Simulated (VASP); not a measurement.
Zn: single point with PBE

Crystal: Zn.

```
Zn
1.0
     1.31592    0.75974    7.68664
    -1.31592    0.75974    7.68664
     0.00000   -1.51949    7.68664
Zn
3
Direct
  0.00000 0.00000 0.00000
  0.22179 0.22179 0.22179
  0.77821 0.77821 0.77821
```

```
Program             : VASP 6.6.1
Task                : single point
Functional          : PBE
Potentials or basis : VASP PAW PBE potentials, release 64 (Zn)
Cutoff              : 550 eV
k mesh              : 18 × 18 × 18
Occupations         : gaussian, width 0.1 eV
Spin                : no spin polarisation
```

The pressure is 0.4 GPa and the band gap on the k mesh is zero (bands 18 and 19 overlap by 5.38 eV).

Forces in eV/Å, atoms in the order of the input:
```
Zn   0.000  0.000  0.000
Zn   0.000  0.000 -0.002
Zn   0.000  0.000  0.002
```

Stress tensor (GPa, compression positive):
```
0.52 0.00 0.00
0.00 0.52 0.00
0.00 0.00 0.15
```

Levels at points of the mesh, in eV from the Fermi level:
| k point | band 16 | band 17 | band 18 | band 19 | band 20 | band 21 |
| --- | --- | --- | --- | --- | --- | --- |
| (0.00, 0.00, 0.00) | -7.06 | -6.79 | -6.76 | 0.98 | 1.04 | 12.06 |
| (0.50, 0.00, 0.00) | -2.54 | -1.90 | -1.38 | 0.68 | 1.13 | 1.91 |
| (0.50, 0.50, 0.00) | -2.26 | -2.06 | -1.62 | -0.02 | 1.89 | 3.21 |
| (0.50, 0.50, 0.50) | -7.03 | -7.03 | -3.70 | -3.50 | 6.72 | 6.81 |

Run time: 7.4 min on 8 MPI ranks on Intel(R) Xeon(R) Platinum 8559C (Emerald Rapids) (shared host), peak memory 0.89 GiB a rank.
